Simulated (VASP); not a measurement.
## Al7GaO12: single point with PBEsol

Al7GaO12:

```xyz
120
Lattice="11.8683 0.0000 -0.0262 0.0000 8.8036 0.0000 -2.7171 0.0000 10.9811" Properties=species:S:1:pos:R:3 pbc="T T T"
Al    4.5644    1.4542    1.1196
Al    3.2385    1.4788    6.6045
Al    4.5830    4.4141    1.1090
Al    3.2220    4.3865    6.5985
Al    4.5622    7.3450    1.1071
Al    3.2546    7.3063    6.5860
Al    1.4843    1.4516    1.7226
Al    0.0535    1.4606    7.2447
Al    1.4619    4.4192    1.6911
Al    0.1312    4.4041    7.2264
Al    1.4260    7.2901    1.7270
Al    0.0628    7.3138    7.2337
Al   -0.0078    8.7928    4.3641
Al   -1.3419    0.0309    9.8646
Al   -0.0225    5.8662    4.3845
Al   10.5102    8.7863    1.0646
Al   10.4782    2.9320    1.0929
Al    9.1472    2.9357    6.6267
Al   10.5324    5.8213    1.1059
Al    9.1487    5.9001    6.5733
Al    6.0164    0.0095    7.2256
Al    7.3911    2.9392    1.7278
Al    5.9752    2.9144    7.2103
Al    7.3704    5.8664    1.7402
Al    6.0535    5.8700    7.1990
Al    3.0986    8.7930    3.7689
Al    1.7796    8.7714    9.2428
Al    3.1543    2.9010    3.7224
Al    1.7575    2.9444    9.2376
Al    3.1525    5.8823    3.7468
Al    1.7653    5.8609    9.2156
Al    5.9475    1.4492    4.3602
Al    4.5617    1.4489    9.8524
Al    5.9023    4.3990    4.3841
Al    4.5553    4.4091    9.8453
Al    5.9309    7.3238    4.3431
Al    9.0649    1.5283    3.7302
Al    7.7274    1.4681    9.2378
Al    9.0669    4.3985    3.6670
Al    7.7076    4.3740    9.1921
Al    9.0558    7.3340    3.7380
Al    7.7051    7.3051    9.2085
O     2.7795    1.4235    4.8705
O     1.4504    1.4508   10.3688
O     2.7966    4.3842    4.8886
O     1.4604    4.4048   10.3662
O     2.8126    7.3292    4.8561
O     1.4588    7.3208   10.3400
O     3.2894    1.4809    2.3605
O     1.8912    1.4324    7.8340
O     3.3013    4.3837    2.3668
O     1.9251    4.4229    7.8687
O     3.2889    7.3419    2.3762
O     1.9201    7.3195    7.8722
O    -0.9867    1.4621    4.0242
O    -2.3077    1.4855    9.6099
O    -0.9608    4.3913    4.0338
O    -2.3119    4.4129    9.5777
O    -0.9356    7.3373    4.0400
O    -2.3047    7.2693    9.5557
O     1.7453    0.0038    0.6092
O     0.3834    8.7816    6.0961
O     1.7688    2.9264    0.6239
O     0.4265    2.9390    6.0854
O     1.7770    5.8713    0.5761
O     0.4103    5.8695    6.0677
O     8.6821    0.0172    4.8711
O     7.3391    8.7804   10.3707
O     8.7239    2.9364    4.8765
O     7.4003    2.9590   10.3768
O     8.7134    5.9038    4.8640
O     7.4075    5.8502   10.3750
O     1.2682    8.7848    3.1052
O    -0.1017    0.0163    8.5961
O     1.2938    2.9126    3.0789
O    -0.0924    2.9406    8.5783
O     1.2480    5.8732    3.0860
O    -0.0461    5.8810    8.6095
O     9.2359    8.7841    2.3649
O     7.8705    8.7865    7.8467
O     9.1878    2.9347    2.3582
O     7.8437    2.9130    7.8236
O     9.2061    5.8788    2.3768
O     7.8610    5.8864    7.8442
O     5.5395    8.7902    1.4041
O     4.1441    8.7898    6.8988
O     5.5526    2.9806    1.4085
O     4.1528    2.9303    6.8778
O     5.5136    5.8575    1.4061
O     4.1701    5.8458    6.8878
O     4.9884    0.0028    4.0715
O     3.6181    0.0282    9.5312
O     4.9962    2.9696    4.0767
O     3.6079    2.9410    9.5527
O     4.9618    5.8922    4.0885
O     3.6274    5.8121    9.5405
O     7.6807    1.4550    0.6108
O     6.3318    1.4722    6.0862
O     7.7371    4.3888    0.5865
O     6.3765    4.4244    6.0615
O     7.6973    7.3253    0.5633
O     6.3679    7.3628    6.0512
O     7.2415    1.4541    3.0897
O     5.8441    1.4736    8.5936
O     7.2213    4.3995    3.1097
O     5.8505    4.3668    8.5823
O     7.1788    7.3363    3.0734
O     5.8788    7.3244    8.5449
O    11.4363    1.4883    1.3604
O    10.1075    1.4970    6.8700
O    11.4402    4.3844    1.4306
O    10.0805    4.4123    6.8721
O    11.4709    7.3524    1.3921
O    10.0987    7.3587    6.8547
Ga   -0.0023    2.9471    4.3678
Ga   -1.4045    2.9334    9.8456
Ga   -1.3564    5.8563    9.8485
Ga    9.1312    8.7775    6.6083
Ga    7.3731    0.0107    1.7218
Ga    4.5675    7.3150    9.8195
```

```json
{
  "Program": "VASP 6.6.1",
  "Task": "single point",
  "Functional": "PBEsol",
  "Potentials or basis": "VASP PAW PBE potentials, release 64 (Al, O, Ga_d)",
  "Cutoff": "520 eV",
  "k mesh": "1 × 1 × 1, shifted",
  "Occupations": "fermi-dirac, width 0.05 eV",
  "Spin": "no spin polarisation",
  "Dipole correction": "no",
  "Further INCAR settings": "LREAL = Auto; ALGO = Normal; EDIFF = 1e-07; NBANDS = 384; ISYM = 0"
}
```

The pressure is 1.0 GPa. The largest force is 3.902 eV/Å and the band gap on the k mesh is 4.88 eV.

Forces on the atoms (eV/Å):
```
Al   1.043  0.730 -0.258
Al  -0.969 -0.935 -0.297
Al  -0.011 -0.322 -0.132
Al  -0.276  0.340 -0.103
Al   0.414 -0.397 -0.146
Al  -0.811  0.397  0.073
Al  -1.188  0.269  0.491
Al   0.472 -0.150 -0.409
Al  -0.292 -0.591  0.910
Al  -0.860 -0.104 -0.281
Al  -0.047  0.772  0.478
Al   0.402  0.501 -0.154
Al  -0.395  0.560  0.035
Al  -0.672 -1.260  0.126
Al  -0.131 -0.094 -0.905
Al   0.155  0.442  1.139
Al   0.530 -0.085  0.586
Al   0.093  0.309 -1.363
Al  -0.291  1.382  0.220
Al   0.050 -0.628 -0.178
Al  -0.061 -0.204 -0.320
Al  -0.487  0.042  0.035
Al   0.619  0.431  0.112
Al  -0.045  0.001 -0.175
Al  -0.331  0.071 -0.191
Al   0.270 -0.116 -0.407
Al  -0.196  0.510 -0.607
Al  -0.570  0.467  0.157
Al   0.069 -0.421  0.030
Al  -0.604 -0.525 -0.238
Al   0.286  0.038  0.105
Al   0.018  0.462 -0.184
Al  -0.038  0.844  0.391
Al   0.689  0.821 -0.644
Al   0.664 -1.066  0.471
Al   0.002  0.608  0.155
Al  -0.187 -1.054  0.191
Al  -0.625 -0.127  0.019
Al  -0.271  0.209  1.004
Al  -0.253  0.437  0.355
Al   0.046  0.580 -0.216
Al   0.143  0.071  0.420
O    0.456  0.603  0.418
O    0.016  0.073  0.137
O    0.204  0.095 -0.311
O   -0.134 -0.023  0.041
O    0.017 -0.145  0.746
O    0.085  0.081  0.832
O    0.050 -0.269  0.306
O    0.399  0.430  0.287
O   -0.317  0.315  0.154
O    0.116 -0.305 -0.171
O   -0.235 -0.106 -0.147
O    0.336 -0.016 -0.395
O    0.079 -1.073  0.352
O   -1.712 -2.583 -0.702
O   -1.007  1.851  0.070
O   -2.321 -0.409 -0.740
O   -0.432 -0.253  0.394
O   -1.183  3.706 -0.309
O    0.235 -0.318 -0.330
O   -0.141  0.127 -0.145
O    0.352  0.202  0.209
O    0.273 -0.001  1.755
O    0.518 -0.167  1.999
O   -0.071 -0.127  0.751
O    0.055 -0.063 -1.334
O    0.313  0.168 -1.112
O    0.233  0.351  0.198
O   -0.094 -0.383 -0.977
O    0.302 -0.347 -0.037
O   -0.104 -0.076 -0.530
O    0.554  0.162 -0.190
O    0.335 -0.213 -0.030
O    1.098  0.081 -0.616
O    1.253  0.069 -0.769
O    0.703 -0.178 -0.066
O    0.826 -0.191 -1.505
O    0.544 -0.001  0.180
O   -1.690  0.271  2.016
O    0.320  0.153 -0.087
O   -0.186  0.070  0.905
O    0.261 -0.191 -0.376
O    0.001 -0.272  0.094
O   -1.951  0.269 -0.472
O    0.485  0.167 -0.027
O   -0.614 -1.182 -0.195
O    0.277  0.123  0.093
O    0.083  0.659 -0.118
O    0.353 -0.028  0.012
O   -0.295 -0.033 -0.040
O   -0.689  0.161 -0.090
O   -0.333 -1.438  0.026
O    0.192 -0.390  0.017
O    0.238 -0.664 -0.003
O   -1.267  0.104 -0.349
O    0.297  1.376 -1.559
O   -0.258 -0.036  0.049
O   -0.229  0.232 -0.144
O   -0.321 -0.339  0.676
O    0.424 -0.920  1.003
O   -0.303 -0.247  0.451
O   -0.447  0.928  0.742
O    0.399 -0.161 -0.162
O   -0.213  0.143 -0.094
O    0.304  0.234 -0.222
O    0.526 -0.801  0.332
O    0.654  0.022 -0.629
O    0.208 -0.581 -0.112
O    0.422  0.366  0.363
O    0.451 -0.297 -0.340
O    0.404  0.320  0.138
O   -0.330 -0.934 -0.397
O    1.429 -2.354  0.522
Ga   0.332 -0.885 -0.499
Ga   1.591  0.822  0.894
Ga   0.877 -0.259 -0.131
Ga   0.084  1.686 -1.330
Ga   0.517 -0.648  0.392
Ga   0.044  0.271 -0.058
```

Stress tensor (GPa, compression positive):
```
 0.84 -0.30 -0.16
-0.30  1.22 -0.08
-0.16 -0.08  0.94
```

Levels at points of the mesh, in eV from the valence-band top:
```
           k point  band 316  band 317  band 318  band 319  band 320  band 321
(0.25, 0.25, 0.25)     -0.22     -0.14      0.00      4.88      5.57      5.74
```

Wall time 3 min on 1 × NVIDIA H100 80GB with 1 thread of AMD EPYC 7R13 Processor (Zen 3) (shared host), peak memory 2.1 GiB.

Caveat: the PAW data sets were made with another functional, which shifts forces and pressure a little; a shifted mesh leaves out Γ, where band edges can lie. A k mesh can miss the band edges.
